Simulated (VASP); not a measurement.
# Ni (Fm-3m) in VASP: single point with PBE

Aim: the single point of Ni with PBE.

Everything below comes from runs of VASP 6.6.1. Logs are shortened: lines on timing, memory, paths and dates and some standing lists are left out, and cuts for length are marked.

### 1 The cell of the first run

It takes space group Fm-3m (No. 225, cubic). Conventional cell: a = 3.536 Å, b = 3.536 Å, c = 3.536 Å, α = 90.00°, β = 90.00°, γ = 90.00°. Ni (site symmetry m-3m) has 12 Ni at 2.50 Å within 3.3 Å.

### 2 Single point, PBE

The input, INCAR:

```
PREC     = Accurate       # precision mode
ENCUT    = 600            # plane-wave cutoff, eV
EDIFF    = 1E-6           # SCF threshold, eV
ISMEAR   = -1             # smearing method
SIGMA    = 0.1            # smearing width, eV
LREAL    = F              # projectors in reciprocal space
LASPH    = T              # aspherical terms in the spheres
NELM     = 120            # most SCF steps
ALGO     = Normal         # electronic algorithm
ISIF     = 2              # what is computed and relaxed
LWAVE    = F              # write WAVECAR
LCHARG   = F              # write CHGCAR
GGA      = PE             # functional
NBANDS   = 11             # bands
GGA_COMPAT= F
```

The input, KPOINTS:

```
regular mesh
0
Gamma
  12 12 12
```

The input, POSCAR:

```
Ni
1.0
    0.0000000000      1.7677500000      1.7677500000
    1.7677500000      0.0000000000      1.7677500000
    1.7677500000      1.7677500000      0.0000000000
Ni
1
Direct
    0.0000000000      0.0000000000      0.0000000000
```

Potentials or basis: VASP PAW PBE potentials, release 64 (Ni).

Started as:

```sh
> cat potpaw_PBE.64/Ni/POTCAR > POTCAR
> mpirun -np 1 vasp_std > vasp.out
```

OUTCAR:

```text
PREC = Accurate
   ENCUT = 600
   EDIFF = 1E-6
   ISMEAR = -1
   LREAL = F
   LASPH = T
   NELM = 120
   ISIF = 2
   GGA = PE

 ion  position               nearest neighbor table
   1  0.000  0.000  0.000-

  LATTYP: Found a face centered cubic cell.
 ALAT       =     3.5355000000

  Lattice vectors:

 A1 = (   0.0000000000,   1.7677500000,   1.7677500000)
 A2 = (   1.7677500000,   0.0000000000,   1.7677500000)
 A3 = (   1.7677500000,   1.7677500000,   0.0000000000)

Analysis of symmetry for initial positions (statically):
=====================================================================
 Subroutine PRICEL returns:
 Original cell was already a primitive cell.

 Routine SETGRP: Setting up the symmetry group for a
 face centered cubic supercell.

 Subroutine GETGRP returns: Found 48 space group operations
 (whereof 48 operations were pure point group operations)
 out of a pool of 48 trial point group operations.

The static configuration has the point symmetry O_h .

Analysis of symmetry for dynamics (positions and initial velocities):
=====================================================================
 Subroutine PRICEL returns:
 Original cell was already a primitive cell.

 Routine SETGRP: Setting up the symmetry group for a
 face centered cubic supercell.

 Subroutine GETGRP returns: Found 48 space group operations
 (whereof 48 operations were pure point group operations)
 out of a pool of 48 trial point group operations.

The dynamic configuration has the point symmetry O_h .

 Subroutine INISYM returns: Found 48 space group operations
 (whereof 48 operations are pure point group operations),
 and found     1 'primitive' translations

----------------------------------------------------------------------------------------

                                     Primitive cell

  volume of cell :      11.0482

  direct lattice vectors                    reciprocal lattice vectors
     0.000000000  1.767750000  1.767750000    -0.282845425  0.282845425  0.282845425
     1.767750000  0.000000000  1.767750000     0.282845425 -0.282845425  0.282845425
     1.767750000  1.767750000  0.000000000     0.282845425  0.282845425 -0.282845425

  length of vectors
     2.499976025  2.499976025  2.499976025     0.489902647  0.489902647  0.489902647

  position of ions in fractional coordinates (direct lattice)
     0.000000000  0.000000000  0.000000000

  ion indices of the primitive-cell ions
   primitive index   ion index
                 1           1

----------------------------------------------------------------------------------------

 KPOINTS: regular mesh

Automatic generation of k-mesh.
 Grid dimensions read from file:
 generate k-points for:   12   12   12

 Generating k-lattice:

  Cartesian coordinates                     Fractional coordinates (reciprocal lattice)
    -0.023570452  0.023570452  0.023570452     0.083333333  0.000000000  0.000000000
     0.023570452 -0.023570452  0.023570452     0.000000000  0.083333333  0.000000000
     0.023570452  0.023570452 -0.023570452     0.000000000  0.000000000  0.083333333

  Length of vectors
     0.040825221  0.040825221  0.040825221

  Shift w.r.t. Gamma in fractional coordinates (k-lattice)
     0.000000000  0.000000000  0.000000000

 Subroutine IBZKPT returns following result:
 ===========================================

 Found     72 irreducible k-points:

 Following reciprocal coordinates:
            Coordinates               Weight
  0.000000  0.000000  0.000000      1.000000
  0.083333  0.000000  0.000000      8.000000
  0.166667  0.000000  0.000000      8.000000
  0.250000  0.000000  0.000000      8.000000
  0.333333  0.000000  0.000000      8.000000
  0.416667  0.000000  0.000000      8.000000
[... 16 lines left out ...]
  0.500000  0.166667  0.000000     24.000000
 -0.416667  0.166667  0.000000     24.000000
 [... further k-points ...]
   k-points           NKPTS =     72   k-points in BZ     NKDIM =     72   number of bands    NBANDS=     11
   number of dos      NEDOS =    301   number of ions     NIONS =      1
   total plane-waves  NPLWV =   8000
   dimension x,y,z NGX =    20 NGY =   20 NGZ =   20
   dimension x,y,z NGXF=    40 NGYF=   40 NGZF=   40
   ions per type =               1
   NGX,Y,Z   is equivalent  to a cutoff of  13.30, 13.30, 13.30 a.u.
   NGXF,Y,Z  is equivalent  to a cutoff of  26.60, 26.60, 26.60 a.u.
 SYSTEM =  unknown system
   PREC   = accura    normal or accurate (medium, high low for compatibility)
   ISTART =      0    job   : 0-new  1-cont  2-samecut
   ICHARG =      2    charge: 1-file 2-atom 10-const
   ISPIN  =      1    spin polarized calculation?
   LNONCOLLINEAR =      F non collinear calculations
   LSORBIT =      F    spin-orbit coupling
   LASPH  =      T    aspherical Exc in radial PAW
   ENCUT  =  600.0 eV  44.10 Ry    6.64 a.u.   4.99  4.99  4.99*2*pi/ulx,y,z
   NELM   =    120;   NELMIN=  2; NELMDL= -5     # of ELM steps
   EDIFF  = 0.1E-05   stopping-criterion for ELM
   LREAL  =      F    real-space projection
   EDIFFG = 0.1E-04   stopping-criterion for IOM
   NSW    =      0    number of steps for IOM
   IBRION =     -1    ionic relax: 0-MD 1-quasi-New 2-CG
   NFREE  =      0    steps in history (QN), initial steepest desc. (CG)
   ISIF   =      2    stress and relaxation
   ISYM   =      2    0-nonsym 1-usesym 2-fastsym
   POTIM  = 0.5000    time-step for ionic-motion
   TEBEG  =    0.0;   TEEND  =   0.0 temperature during run
   PSTRESS=    0.0 pullay stress
   NELECT =      10.0000    total number of electrons
   NUPDOWN=      -1.0000    fix difference up-down
   EMIN   =  10.00;   EMAX   =-10.00  energy-range for DOS
   EFERMI =   0.00;   METHOD = LEGACY
   ISMEAR =    -1;   SIGMA  =   0.10  broadening in eV -4-tet -1-fermi 0-gaus
   EFERMI_NEDOS =   21; number of points for ismear=-14 and -15
   IALGO  =     38    algorithm
   IMIX   =      4    mixing-type and parameters
     AMIX     =   0.40;   BMIX     =  1.00
     AMIX_MAG =   1.60;   BMIX_MAG =  1.00
  volume/ion in A,a.u.               =      11.05        74.56
  Fermi-wavevector in a.u.,A,eV,Ry     =   1.583595  2.992560 34.120303  2.507772
  Thomas-Fermi vector in A             =   2.683341
   LORBIT       =      0    0 simple, 1 ext, 2 COOP (PROOUT), +10 PAW based schemes
   GGA     = PE    functional components
   LHFCALC =     F    Hartree Fock is set to
   AEXX    =    0.0000 exact exchange contribution
   IVDW    =     0    specifies the selected vdW correction
   LEPSILON=     F    determine dielectric tensor
   LRPA    =     F    only Hartree local field effects (RPA)
 non-spin polarized calculation
  energy-cutoff  :      600.00
  volume of cell :       11.05
 maximum number of plane-waves:       380
   NGX =  9   NGY =  9   NGZ =  9

 number of electron      10.0000010 magnetization

 Free energy of the ion-electron system (eV)
  ---------------------------------------------------
  ext. energy  EPLUGINS =         0.00000000
  ---------------------------------------------------
  free energy    TOTEN  =        -5.46614728 eV

  energy without entropy =       -5.38081815  energy(sigma->0) =       -5.42348271

 E-fermi :   8.9970     XC(G=0): -13.1634

 val. band max:        8.9813502726   @ k =   0.5000   0.1667   0.0000
 cond. band min:       9.0082283959   @ k =   0.5000   0.2500   0.0000
 fundamental gap:      0.0268781232
 Fermi energy:         8.9969635967

 k-point     1 :       0.0000    0.0000    0.0000
  band No.  band energies     occupation
      1       0.2389      2.00000
      2       7.1656      2.00000
      3       7.1656      2.00000
      4       7.1656      2.00000
      5       8.2349      1.99902
      6       8.2349      1.99902
      7      32.6712      0.00000
      8      36.4856      0.00000
      9      36.4856      0.00000
     10      36.4856      0.00000
     11      39.4399      0.00000

 k-point     2 :       0.0833    0.0000    0.0000
  band No.  band energies     occupation
      1       0.5069      2.00000
      2       7.0946      2.00000
      3       7.2240      2.00000
      4       7.2240      2.00000
      5       8.2109      1.99923
      6       8.2109      1.99923
      7      31.5893      0.00000
      8      34.1916      0.00000
      9      35.9221      0.00000
     10      35.9221      0.00000
     11      40.2953      0.00000

 k-point     3 :       0.1667    0.0000    0.0000
  band No.  band energies     occupation
      1       1.2844      2.00000
      2       6.9259      2.00000
      3       7.3409      2.00000
      4       7.3409      2.00000
      5       8.1956      1.99934
      6       8.1956      1.99934
      7      27.7008      0.00000
      8      33.4096      0.00000
      9      35.0528      0.00000
     10      35.0528      0.00000
     11      40.5383      0.00000

 k-point     4 :       0.2500    0.0000    0.0000
  band No.  band energies     occupation
      1       2.4646      2.00000
      2       6.8000      2.00000
      3       7.3631      2.00000
      4       7.3631      2.00000
      5       8.3301      1.99746
      6       8.3301      1.99746
      7      23.5008      0.00000
      8      32.7636      0.00000
      9      34.3656      0.00000
     10      34.3656      0.00000
     11      39.9167      0.00000
[... 239 lines left out ...]
 k-point    22 :       0.4167    0.1667    0.0000
  band No.  band energies     occupation
      1       4.6800      2.00000
      2       6.4300      2.00000
      3       7.0416      2.00000
      4       7.6287      2.00000
      5       8.9307      1.31975
      6       9.5600      0.00715
      7      19.0720      0.00000
      8      28.0997      0.00000
      9      28.9167      0.00000
     10      31.5883      0.00000
     11      41.7335      0.00000

 k-point    23 :       0.5000    0.1667    0.0000
  band No.  band energies     occupation
      1       5.1353      2.00000
      2       6.5793      2.00000
      3       7.1839      2.00000
      4       7.5308      2.00000
      5       8.9814      1.07791
      6      10.9852      0.00000
      7      16.0338      0.00000
      8      26.7508      0.00000
      9      29.3804      0.00000
     10      31.4142      0.00000
     11      41.6753      0.00000

 k-point    24 :      -0.4167    0.1667    0.0000
  band No.  band energies     occupation
      1       5.2032      2.00000
      2       6.6547      2.00000
      3       7.2579      2.00000
      4       7.4859      2.00000
      5       8.8277      1.68903
      6      11.4769      0.00000
      7      15.3954      0.00000
      8      25.7739      0.00000
      9      30.4905      0.00000
     10      31.6919      0.00000
     11      40.7852      0.00000

 [... further k-points ...]

------------------------ aborting loop because EDIFF is reached ----------------------------------------

  FORCE on cell =-STRESS in cart. coord.  units (eV):
  Direction    XX          YY          ZZ          XY          YZ          ZX
  --------------------------------------------------------------------------------------
  -------------------------------------------------------------------------------------
  Total       -0.2435459     -0.2435459     -0.2435459     -0.0000000     -0.0000000     -0.0000000
  in kB      -35.3182257    -35.3182257    -35.3182257     -0.0000000     -0.0000000     -0.0000000
  external PRESSURE =     -35.3182257 kB  Pullay stress =       0.0000000 kB

 VOLUME and BASIS-vectors are now :
 -----------------------------------------------------------------------------
  energy-cutoff  :      600.00
  volume of cell :       11.05
      direct lattice vectors                 reciprocal lattice vectors
     0.000000000  1.767750000  1.767750000    -0.282845425  0.282845425  0.282845425
     1.767750000  0.000000000  1.767750000     0.282845425 -0.282845425  0.282845425
     1.767750000  1.767750000  0.000000000     0.282845425  0.282845425 -0.282845425

 POSITION                                       TOTAL-FORCE (eV/Angst)
 -----------------------------------------------------------------------------------
      0.00000      0.00000      0.00000         0.000000      0.000000      0.000000
 -----------------------------------------------------------------------------------
    total drift:                                0.000000      0.000000      0.000000

  FREE ENERGIE OF THE ION-ELECTRON SYSTEM (eV)
  ---------------------------------------------------
  free  energy   TOTEN  =        -5.4661472769 eV

  energy  without entropy=       -5.3808181462  energy(sigma->0) =       -5.42348271
```

It took 7.5 s on 1 thread of Intel Xeon 8481C, shared host; peak memory 0.13 GiB.

What came out:

- Free energy: -5.4661 eV
- Pressure: -3.5 GPa
- Band gap on the k mesh: zero (bands 5 and 6 overlap by 0.94 eV)

Caveat: the cell stands under tension; the run has no spin polarisation. Spin polarisation is off, so any magnetic state and its effect on volume and gap are missing.

The gap in the log of VASP goes by the Fermi energy; the results here count the filled bands.